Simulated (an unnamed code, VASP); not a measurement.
# One calculation of CuW16, two programs

```
CELL_PARAMETERS angstrom
6.32000 0.00000 0.00000
0.00000 6.32000 0.00000
0.00000 0.00000 6.32000
ATOMIC_POSITIONS crystal
W 0.99964 0.99925 0.99715
W 0.51314 0.99922 0.98789
W 0.96244 0.49925 0.95321
W 0.99965 0.99925 0.50227
W 0.28822 0.20274 0.24972
W 0.49252 0.49922 0.99774
W 0.51313 0.99921 0.51154
W 0.75813 0.24725 0.24971
W 0.96246 0.49925 0.54619
W 0.28817 0.79569 0.24970
W 0.25098 0.24669 0.74972
W 0.49253 0.49922 0.50170
W 0.75812 0.75120 0.24970
W 0.73749 0.23741 0.74970
W 0.25098 0.75180 0.74971
W 0.73748 0.76105 0.74971
Cu 0.12527 0.49917 0.24967
```

Alike in both runs: functional PBE; k mesh 2 × 2 × 2; occupations fermi-dirac, width 0.05 eV; no spin polarisation.

The unnamed code relaxed the structure, and its values are those at the end. VASP's run is a single point on that final structure, the one shown.

|  | VASP | unnamed code |
| --- | --- | --- |
| version | VASP 6.6.1 | unnamed code |
| potentials or method | VASP PAW PBE potentials, release 64 (W_sv, Cu) | scalar-relativistic, plane waves, PAW |
| plane-wave cutoff (eV) | 520 | 420 |
| valence electrons in the cell | 235 | 243 |

```csv
,VASP,unnamed code,unnamed code less VASP
rms of the force components (eV/Å),0.019,0.016,-0.0033
```

VASP's potentials hold 235 valence electrons a cell and the unnamed code's 243, so a difference there can come from the potentials and not from the codes.

The k mesh is coarse, so the values compare programs but aren't converged. Spin-orbit coupling is off throughout.

Run times:

|  | unnamed code | VASP |
| --- | --- | --- |
| wall time | 79 s | not given |
| run on | 2 threads | 1 core |
| processor | Arm Neoverse V1 | Intel Xeon 8481C |
| launch command | `dft run input.yaml --threads 2 --pin off --max-ram 5120MiB --backend cpu --events-out ev --progress --plain --runs-dir out` | `mpirun -np 1 vasp_std > vasp.out` |

Each run was timed once on a shared host, so it is rough. The unnamed code's time covers its whole relaxation, of 7 steps. The unnamed code was a development build. These times show the scale of the cost.
